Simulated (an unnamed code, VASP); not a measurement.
**One calculation of Sc3Al, two programs**

Contents of INCAR:

```
SYSTEM = Sc3Al
  PREC = Accurate
  ENCUT = 520
  EDIFF = 1E-6
  ISMEAR = 0
  SIGMA = 0.15
  LREAL = .False.
  LASPH = .True.
  NELM = 100
  ALGO = Fast
  ISIF = 2
  LWAVE = .False.
  LCHARG = .True.
  GGA = PS
  LELF = .True.
  LVHAR = .True.
  NBANDS = 26
```

The input KPOINTS:

```
regular mesh
0
Gamma
  12 12 12
  0 0 0
```

File POSCAR:

```
Sc3Al
1.0
    4.2435511487      0.0000000000      0.0000000000
    0.0000000000      4.2435511487      0.0000000000
    0.0000000000      0.0000000000      4.5060388487
Sc Al
3 1
Direct
    0.5000000000      0.0000000000      0.5000000000
    0.0000000000      0.5000000000      0.5000000000
    0.5000000000      0.5000000000      0.0000000000
    0.0000000000      0.0000000000      0.0000000000
```

Input for the unnamed code:

```yaml
crystal:
  lattice:
    - [4.2435511487, 0.0, 0.0]
    - [0.0, 4.2435511487, 0.0]
    - [0.0, 0.0, 4.5060388487]
  atoms:
    - { symbol: Sc, position: [0.5, 0.0, 0.5] }
    - { symbol: Sc, position: [0.0, 0.5, 0.5] }
    - { symbol: Sc, position: [0.5, 0.5, 0.0] }
    - { symbol: Al, position: [0.0, 0.0, 0.0] }
basis:
  ecutwfc: 420
kpoints:
  mp_grid: { grid: [12, 12, 12] }
hamiltonian:
  xc: pbesol
scf:
  occupations: { method: gaussian, width: 0.15 }
output:
  forces: true
  stress: true
  eigenvalues: true
```

Change from the starting cell: strain -0.030 along x and y, +0.030 along z, atoms carried along.

Alike in both runs: task single point; functional PBEsol; k mesh 12 × 12 × 12; occupations gaussian, width 0.15 eV; no spin polarisation.

```csv
,VASP,unnamed code
version,VASP 6.6.1,unnamed code
potentials or method,"VASP PAW PBE potentials, release 64 (Sc_sv, Al)","scalar-relativistic, plane waves, PAW"
plane-wave cutoff (eV),520,420
valence electrons in the cell,36,36
```

VASP gave:

| Property | Result |
| --- | --- |
| gap on the k mesh at the Fermi level (eV) | none |
| pressure (GPa) | 2.4 |
| traceless stress, the component that is largest in VASP (GPa) | -2.93 |

Q: What did the unnamed code give for the same quantities?

A: gap on the k mesh at the Fermi level (eV): none; pressure (GPa): 2.3; traceless stress, the component that is largest in VASP (GPa): -2.92.

VASP's potentials were made for PBE, not for PBEsol. A gap of «none» marks a metal or a gap that the smearing closes.

Run times:

- unnamed code: 7.8 s of wall time on 2 threads of an Arm Neoverse V2, started by `dft run input.yaml --threads 2 --pin off --max-ram 5120MiB --backend cpu --events-out ev --progress --plain --runs-dir out`.

Each time is that of a single run on a shared host, so it is rough. A time includes anything else that the run computed. The unnamed code was a development build.
